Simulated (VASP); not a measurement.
# Sn2GeN2 in VASP: a series of runs

Runs on Sn2GeN2. Level: PBE. Tasks: single point.

All numbers are computed with VASP 6.6.1; they aren't measurements. Logs are shortened: lines on timing, memory, paths and dates and some standing lists are left out, and cuts for length are marked.

### Step 1. The cell of the first run

Symmetry: I4/mmm, No. 139, tetragonal system. Conventional cell: a = 4.164 Å, b = 4.164 Å, c = 9.485 Å, α = 90.00°, β = 90.00°, γ = 90.00°. Within 3.1 Å of Sn (site symmetry 4mm) lie 4 N at 2.25 Å and 1 Sn at 3.03 Å. Ge (site symmetry 4/mmm) has 8 N at 3.16 Å and 10 Sn at 3.23 to 3.31 Å and 4 Ge at 4.16 Å within 4.2 Å. N (site symmetry -4m2) has 4 Sn at 2.25 Å and 4 N at 2.94 Å within 3.0 Å.

The cell was generated, and may not be a known phase.

### Step 2. Single point, PBE

INCAR

```
PREC = Accurate
ENCUT = 600
EDIFF = 1E-6
ISMEAR = 0
SIGMA = 0.15
LREAL = F
LASPH = T
NELM = 120
ALGO = Normal
ISIF = 2
LWAVE = F
LCHARG = T
GGA = PE
LELF = T
LVHAR = T
NBANDS = 34
GGA_COMPAT = F
```

KPOINTS

```
Automatic mesh
0
Gamma
  4 4 4
```

POSCAR

```
Sn2GeN2
1.0
   -2.0822486158      2.0822486158      4.7424706890
    2.0822486158     -2.0822486158      4.7424706890
    2.0822486158      2.0822486158     -4.7424706890
Sn Ge N
2 1 2
Direct
    0.6599602429      0.6599602429      0.0000000000
    0.3400397571      0.3400397571      0.0000000000
    0.0000000000      0.0000000000      0.0000000000
    0.2500000000      0.7500000000      0.5000000000
    0.7500000000      0.2500000000      0.5000000000
```

Potentials or basis: VASP PAW PBE potentials, release 64 (Sn_d, Ge_d, N).

On the command line:

```console
$ cat potpaw_PBE.64/Sn_d/POTCAR potpaw_PBE.64/Ge_d/POTCAR potpaw_PBE.64/N/POTCAR > POTCAR
$ mpirun -np 1 vasp_std > vasp.out
```

OUTCAR:

```text
PREC = Accurate
   ENCUT = 600
   EDIFF = 1E-6
   ISMEAR = 0
   LREAL = F
   LASPH = T
   NELM = 120
   ISIF = 2
   GGA = PE

 ion  position               nearest neighbor table
   1  0.660  0.660  0.000-   4 2.25   5 2.25   4 2.25   5 2.25   2 3.03   3 3.23   3 3.31   3 3.31
                             3 3.31   3 3.31   2 3.40   2 3.40   2 3.40   2 3.40
   2  0.340  0.340  0.000-   4 2.25   5 2.25   4 2.25   5 2.25   1 3.03   3 3.23   3 3.31   3 3.31
                             3 3.31   3 3.31   1 3.40   1 3.40   1 3.40   1 3.40
   3  0.000  0.000  0.000-   1 3.23   2 3.23   1 3.31   2 3.31   1 3.31   1 3.31   1 3.31   2 3.31
                             2 3.31   2 3.31
   4  0.250  0.750  0.500-   2 2.25   1 2.25   2 2.25   1 2.25
   5  0.750  0.250  0.500-   2 2.25   1 2.25   2 2.25   1 2.25

  LATTYP: Found a body centered tetragonal cell.
 ALAT       =     4.1644972316
 C/A-ratio  =     2.2775717813

  Lattice vectors:

 A1 = (  -2.0822486158,   2.0822486158,   4.7424706890)
 A2 = (   2.0822486158,  -2.0822486158,   4.7424706890)
 A3 = (   2.0822486158,   2.0822486158,  -4.7424706890)

Analysis of symmetry for initial positions (statically):
=====================================================================
 Subroutine PRICEL returns:
 Original cell was already a primitive cell.

 Routine SETGRP: Setting up the symmetry group for a
 body centered tetragonal supercell.

 Subroutine GETGRP returns: Found 16 space group operations
 (whereof 16 operations were pure point group operations)
 out of a pool of 16 trial point group operations.

The static configuration has the point symmetry D_4h.

Analysis of symmetry for dynamics (positions and initial velocities):
=====================================================================
 Subroutine PRICEL returns:
 Original cell was already a primitive cell.

 Routine SETGRP: Setting up the symmetry group for a
 body centered tetragonal supercell.

 Subroutine GETGRP returns: Found 16 space group operations
 (whereof 16 operations were pure point group operations)
 out of a pool of 16 trial point group operations.

The dynamic configuration has the point symmetry D_4h.

 Subroutine INISYM returns: Found 16 space group operations
 (whereof 16 operations are pure point group operations),
 and found     1 'primitive' translations

----------------------------------------------------------------------------------------

                                     Primitive cell

  volume of cell :      82.2488

  direct lattice vectors                    reciprocal lattice vectors
    -2.082248616  2.082248616  4.742470689     0.000000000  0.240125025  0.105430277
     2.082248616 -2.082248616  4.742470689     0.240125025  0.000000000  0.105430277
     2.082248616  2.082248616 -4.742470689     0.240125025  0.240125025  0.000000000

  length of vectors
     5.582342414  5.582342414  5.582342414     0.262250969  0.262250969  0.339588066

  position of ions in fractional coordinates (direct lattice)
     0.659960243  0.659960243  0.000000000
     0.340039757  0.340039757  0.000000000
     0.000000000  0.000000000  0.000000000
     0.250000000  0.750000000  0.500000000
     0.750000000  0.250000000  0.500000000

  ion indices of the primitive-cell ions
   primitive index   ion index
                 1           1
                 2           2
                 3           3
                 4           4
                 5           5

----------------------------------------------------------------------------------------

 KPOINTS: Automatic mesh

Automatic generation of k-mesh.
 Grid dimensions read from file:
 generate k-points for:    4    4    4

 Generating k-lattice:

  Cartesian coordinates                     Fractional coordinates (reciprocal lattice)
     0.000000000  0.060031256  0.026357569     0.250000000  0.000000000  0.000000000
     0.060031256  0.000000000  0.026357569     0.000000000  0.250000000  0.000000000
     0.060031256  0.060031256  0.000000000     0.000000000  0.000000000  0.250000000

  Length of vectors
     0.065562742  0.065562742  0.084897017

  Shift w.r.t. Gamma in fractional coordinates (k-lattice)
     0.000000000  0.000000000  0.000000000

 Subroutine IBZKPT returns following result:
 ===========================================

 Found     13 irreducible k-points:

 Following reciprocal coordinates:
            Coordinates               Weight
  0.000000  0.000000  0.000000      1.000000
  0.250000  0.000000  0.000000      8.000000
  0.500000  0.000000  0.000000      4.000000
  0.250000  0.250000  0.000000      8.000000
  0.500000  0.250000  0.000000     16.000000
 -0.250000  0.250000  0.000000      4.000000
  0.500000  0.500000  0.000000      2.000000
  0.250000  0.250000  0.250000      2.000000
 -0.250000  0.250000  0.250000      4.000000
  0.500000  0.500000  0.250000      4.000000
 -0.250000  0.500000  0.250000      8.000000
 -0.250000 -0.250000  0.250000      2.000000
  0.500000  0.500000  0.500000      1.000000
   k-points           NKPTS =     13   k-points in BZ     NKDIM =     13   number of bands    NBANDS=     34
   number of dos      NEDOS =    301   number of ions     NIONS =      5
   total plane-waves  NPLWV = 110592
   dimension x,y,z NGX =    48 NGY =   48 NGZ =   48
   dimension x,y,z NGXF=    96 NGYF=   96 NGZF=   96
   ions per type =               2   1   2
   NGX,Y,Z   is equivalent  to a cutoff of  14.29, 14.29, 14.29 a.u.
   NGXF,Y,Z  is equivalent  to a cutoff of  28.59, 28.59, 28.59 a.u.
 SYSTEM =  unknown system
   PREC   = accura    normal or accurate (medium, high low for compatibility)
   ISTART =      0    job   : 0-new  1-cont  2-samecut
   ICHARG =      2    charge: 1-file 2-atom 10-const
   ISPIN  =      1    spin polarized calculation?
   LNONCOLLINEAR =      F non collinear calculations
   LSORBIT =      F    spin-orbit coupling
   LASPH  =      T    aspherical Exc in radial PAW
   ENCUT  =  600.0 eV  44.10 Ry    6.64 a.u.  11.15 11.15 11.15*2*pi/ulx,y,z
   NELM   =    120;   NELMIN=  2; NELMDL= -5     # of ELM steps
   EDIFF  = 0.1E-05   stopping-criterion for ELM
   LREAL  =      F    real-space projection
   EDIFFG = 0.1E-04   stopping-criterion for IOM
   NSW    =      0    number of steps for IOM
   IBRION =     -1    ionic relax: 0-MD 1-quasi-New 2-CG
   NFREE  =      0    steps in history (QN), initial steepest desc. (CG)
   ISIF   =      2    stress and relaxation
   ISYM   =      2    0-nonsym 1-usesym 2-fastsym
   POTIM  = 0.5000    time-step for ionic-motion
   TEBEG  =    0.0;   TEEND  =   0.0 temperature during run
   PSTRESS=    0.0 pullay stress
   NELECT =      52.0000    total number of electrons
   NUPDOWN=      -1.0000    fix difference up-down
   EMIN   =  10.00;   EMAX   =-10.00  energy-range for DOS
   EFERMI =   0.00;   METHOD = LEGACY
   ISMEAR =     0;   SIGMA  =   0.15  broadening in eV -4-tet -1-fermi 0-gaus
   EFERMI_NEDOS =   21; number of points for ismear=-14 and -15
   IALGO  =     38    algorithm
   IMIX   =      4    mixing-type and parameters
     AMIX     =   0.40;   BMIX     =  1.00
     AMIX_MAG =   1.60;   BMIX_MAG =  1.00
  volume/ion in A,a.u.               =      16.45       111.01
  Fermi-wavevector in a.u.,A,eV,Ry     =   1.405074  2.655206 26.861088  1.974234
  Thomas-Fermi vector in A             =   2.527572
   LORBIT       =      0    0 simple, 1 ext, 2 COOP (PROOUT), +10 PAW based schemes
   GGA     = PE    functional components
   LHFCALC =     F    Hartree Fock is set to
   AEXX    =    0.0000 exact exchange contribution
   IVDW    =     0    specifies the selected vdW correction
   LEPSILON=     F    determine dielectric tensor
   LRPA    =     F    only Hartree local field effects (RPA)
 non-spin polarized calculation
 Gauss-broadening in eV      SIGMA  =   0.15
  energy-cutoff  :      600.00
  volume of cell :       82.25
 maximum number of plane-waves:      2786
 NGX is ok and might be reduce to    48

 number of electron      52.0000000 magnetization

 Free energy of the ion-electron system (eV)
  ---------------------------------------------------
  ext. energy  EPLUGINS =         0.00000000
  ---------------------------------------------------
  free energy    TOTEN  =       -25.04128300 eV

  energy without entropy =      -25.00381036  energy(sigma->0) =      -25.02254668

 E-fermi :   8.1391     XC(G=0): -11.1212

 val. band max:        8.0861604895   @ k =   0.2500   0.0000   0.0000
 cond. band min:       8.1413201652   @ k =  -0.2500  -0.2500   0.2500
 fundamental gap:      0.0551596758
 Fermi energy:         8.1390816945

 k-point     1 :       0.0000    0.0000    0.0000
  band No.  band energies     occupation
      1     -17.0879      2.00000
      2     -17.0870      2.00000
      3     -17.0834      2.00000
      4     -17.0832      2.00000
      5     -17.0832      2.00000
      6     -13.7384      2.00000
[... 26 lines left out ...]
     33      15.4057      0.00000
     34      16.3748      0.00000

 k-point     2 :       0.2500    0.0000    0.0000
  band No.  band energies     occupation
      1     -17.0876      2.00000
      2     -17.0875      2.00000
      3     -17.0839      2.00000
      4     -17.0833      2.00000
      5     -17.0822      2.00000
      6     -13.7083      2.00000
[... 26 lines left out ...]
     33      13.7494      0.00000
     34      15.6441      0.00000

 k-point     3 :       0.5000    0.0000    0.0000
  band No.  band energies     occupation
      1     -17.0879      2.00000
      2     -17.0874      2.00000
      3     -17.0846      2.00000
      4     -17.0834      2.00000
      5     -17.0808      2.00000
      6     -13.7022      2.00000
[... 26 lines left out ...]
     33      14.3799      0.00000
     34      15.3455      0.00000
[... 297 lines left out ...]
 k-point    12 :      -0.2500   -0.2500    0.2500
  band No.  band energies     occupation
      1     -17.0880      2.00000
      2     -17.0870      2.00000
      3     -17.0835      2.00000
      4     -17.0832      2.00000
      5     -17.0832      2.00000
      6     -13.7427      2.00000
[... 26 lines left out ...]
     33      14.2494      0.00000
     34      14.2494      0.00000

 k-point    13 :       0.5000    0.5000    0.5000
  band No.  band energies     occupation
      1     -17.0881      2.00000
      2     -17.0870      2.00000
      3     -17.0836      2.00000
      4     -17.0832      2.00000
      5     -17.0832      2.00000
      6     -13.7469      2.00000
[... 26 lines left out ...]
     33      12.9481      0.00000
     34      13.1876      0.00000

------------------------ aborting loop because EDIFF is reached ----------------------------------------

  FORCE on cell =-STRESS in cart. coord.  units (eV):
  Direction    XX          YY          ZZ          XY          YZ          ZX
  --------------------------------------------------------------------------------------
  -------------------------------------------------------------------------------------
  Total        0.1456424      0.1456424     -0.4206205      0.0000000      0.0000000      0.0000000
  in kB        2.8370599      2.8370599     -8.1935325      0.0000000      0.0000000      0.0000000
  external PRESSURE =      -0.8398042 kB  Pullay stress =       0.0000000 kB

 VOLUME and BASIS-vectors are now :
 -----------------------------------------------------------------------------
  energy-cutoff  :      600.00
  volume of cell :       82.25
      direct lattice vectors                 reciprocal lattice vectors
    -2.082248616  2.082248616  4.742470689     0.000000000  0.240125025  0.105430277
     2.082248616 -2.082248616  4.742470689     0.240125025  0.000000000  0.105430277
     2.082248616  2.082248616 -4.742470689     0.240125025  0.240125025  0.000000000

 POSITION                                       TOTAL-FORCE (eV/Angst)
 -----------------------------------------------------------------------------------
      0.00000      0.00000      6.25968         0.000000      0.000000      0.048090
      0.00000      0.00000      3.22526        -0.000000     -0.000000     -0.048090
      0.00000      0.00000      0.00000        -0.000000     -0.000000     -0.000000
      2.08225      0.00000      2.37124        -0.000000     -0.000000     -0.000000
      0.00000      2.08225      2.37124        -0.000000     -0.000000     -0.000000
 -----------------------------------------------------------------------------------
    total drift:                               -0.000000      0.000000     -0.000000

  FREE ENERGIE OF THE ION-ELECTRON SYSTEM (eV)
  ---------------------------------------------------
  free  energy   TOTEN  =       -25.0412830017 eV

  energy  without entropy=      -25.0038103617  energy(sigma->0) =      -25.02254668
```

Wall time 1.7 min (1 thread of Intel Xeon 8481C, shared host); peak memory 0.34 GiB.

What came out:

* Free energy: -25.0413 eV
* Pressure: -0.1 GPa
* Largest force: 0.048 eV/Å
* Band gap on the k mesh: zero (bands 26 and 27 overlap by 1.55 eV)

Forces in eV/Å, atoms in the order of the input:
```
Sn   0.000  0.000  0.048
Sn   0.000  0.000 -0.048
Ge   0.000  0.000  0.000
N    0.000  0.000  0.000
N    0.000  0.000  0.000
```

Stress tensor (GPa, compression positive):
```
 0.28  0.00  0.00
 0.00  0.28  0.00
 0.00  0.00 -0.82
```

Caveat: the k points lie up to 0.41 Å⁻¹ apart, too coarse for converged energies and pressures of a metal; spin-orbit coupling is left out, which moves the levels of the heavy elements.

### Step 3. Single point, PBE

This run uses another cell than the first one, of 18.96 Å³/atom.

INCAR

```
PREC = Accurate
ENCUT = 600
EDIFF = 1E-6
ISMEAR = 0
SIGMA = 0.15
LREAL = False
LASPH = True
NELM = 120
ALGO = Normal
ISIF = 2
LWAVE = False
LCHARG = False
GGA = PE
NBANDS = 34
GGA_COMPAT = False
```

KPOINTS

```
regular mesh
0
Gamma
  4 4 4
```

POSCAR

```
Sn2GeN2
1.0
   -2.2630759036      2.2630759036      4.6285194269
    2.2630759036     -2.2630759036      4.6285194269
    2.2630759036      2.2630759036     -4.6285194269
Sn Ge N
2 1 2
Direct
    0.2500000000      0.7500000000      0.5000000000
    0.7500000000      0.2500000000      0.5000000000
    0.0000000000      0.0000000000      0.0000000000
    0.7280121129      0.7280121129      0.0000000000
    0.2719878871      0.2719878871      0.0000000000
```

Potentials or basis: VASP PAW PBE potentials, release 64 (Sn_d, Ge_d, N).

On the command line:

```console
$ cat potpaw_PBE.64/Sn_d/POTCAR potpaw_PBE.64/Ge_d/POTCAR potpaw_PBE.64/N/POTCAR > POTCAR
$ mpirun -np 1 vasp_std > vasp.out
```

Run time: 68 s. Hardware: 1 thread of Intel Xeon 8481C, shared host; peak memory 0.34 GiB.

It converged, with:

```yaml
Free_energy: -24.5903 eV
Pressure: 0.5 GPa
Largest_force: 0.007 eV/Å
Band_gap_on_the_k_mesh: zero (bands 26 and 27 overlap by 1.29 eV)
```

Forces in eV/Å, atoms in the order of the input:
```
Sn   0.000  0.000  0.000
Sn   0.000  0.000  0.000
Ge   0.000  0.000  0.000
N    0.000  0.000  0.007
N    0.000  0.000 -0.007
```

Stress tensor (GPa, compression positive):
```
 0.76  0.00  0.00
 0.00  0.76  0.00
 0.00  0.00 -0.12
```

Levels at points of the mesh, in eV from the Fermi level:
```tsv
k point	band 24	band 25	band 26	band 27	band 28	band 29
(0.00, 0.00, 0.00)	-3.20	-2.65	-1.62	0.40	0.40	1.26
(0.50, 0.00, 0.00)	-1.40	-0.86	1.00	1.19	1.69	1.71
(0.50, 0.50, 0.00)	-1.54	-1.45	0.00	1.07	2.21	2.80
(0.50, 0.50, 0.50)	-3.14	-1.95	-1.49	1.25	1.25	2.85
```

Caveat: the k points lie up to 0.39 Å⁻¹ apart, too coarse for converged energies and pressures of a metal; spin-orbit coupling is left out, which moves the levels of the heavy elements.

### Step 4. Single point, PBE

This run uses another cell than the first one, of 19.44 Å³/atom.

INCAR is that of step 3.

KPOINTS

```
Automatic mesh
0
Gamma
  3 3 3
```

POSCAR

```
Sn2GeN2
1.0
    0.0000000000      3.2004360845      4.7480129613
    3.1984881671      0.0000000000      4.7480129613
    3.1984881671      3.2004360845      0.0000000000
Sn Ge N
2 1 2
Direct
    0.2500000000      0.2500000000      0.2500000000
    0.7500000000      0.7500000000      0.7500000000
    0.5000000000      0.5000000000      0.5000000000
    0.2384180899      0.2384180899      0.7615819101
    0.7615819101      0.7615819101      0.2384180899
```

On the command line:

```console
$ cat potpaw_PBE.64/Sn_d/POTCAR potpaw_PBE.64/Ge_d/POTCAR potpaw_PBE.64/N/POTCAR > POTCAR
$ mpirun -np 1 vasp_std > vasp.out
```

Run time: 31 s. Hardware: 1 thread of Intel Xeon (Emerald Rapids), shared host; peak memory 0.28 GiB.

It converged, with:

| Quantity | Value |
| --- | --- |
| Free energy | -24.3993 eV |
| Pressure | 0.0 GPa |
| Band gap on the k mesh | 0.16 eV (least direct gap 0.43 eV) |

Stress tensor (GPa, compression positive):
```
 0.17  0.00  0.00
 0.00  0.03  0.00
 0.00  0.00 -0.21
```

Levels at points of the mesh, in eV from the valence-band top:
| k point | band 23 | band 24 | band 25 | band 26 | band 27 | band 28 | band 29 | band 30 |
| --- | --- | --- | --- | --- | --- | --- | --- | --- |
| (0.00, 0.00, 0.00) | -3.60 | -3.59 | -3.22 | -1.63 | 0.29 | 0.29 | 1.07 | 2.89 |

Caveat: the k points lie up to 0.51 Å⁻¹ apart; spin-orbit coupling is left out, which moves the levels of the heavy elements. A k mesh can miss the band edges.

### Step 5. Overview

| cell | k mesh | gap on the mesh (eV) | pressure (GPa) | largest force (eV/Å) |
| --- | --- | --- | --- | --- |
| a = 5.582 Å, angles 136.2, 136.2, 63.7°, 5 atoms, atomic positions A | 4 × 4 × 4 | none | -0.1 | 0.05 |
| a = 5.627 Å, angles 132.6, 132.6, 69.3°, 5 atoms, atomic positions B | 4 × 4 × 4 | none | 0.5 | 0.01 |
| a = 5.726, b = 5.725, c = 4.525 Å, angles 66.7, 66.7, 46.6°, 5 atoms, atomic positions C | 3 × 3 × 3 | 0.16 | 0.0 | - |

Alike in all rows: task single point; level PBE; potentials or basis VASP PAW PBE potentials, release 64 (Sn_d, Ge_d, N); no spin polarisation; cutoff (eV) 600; smearing gaussian 0.15 eV.

Caveats: all runs use coarse meshes; spin-orbit coupling is left out, which moves the levels of the heavy elements.

Total energies depend on the potentials used, so only differences within one code and one set of settings carry meaning.

The gap in the log of VASP goes by the Fermi energy; the results here count the filled bands.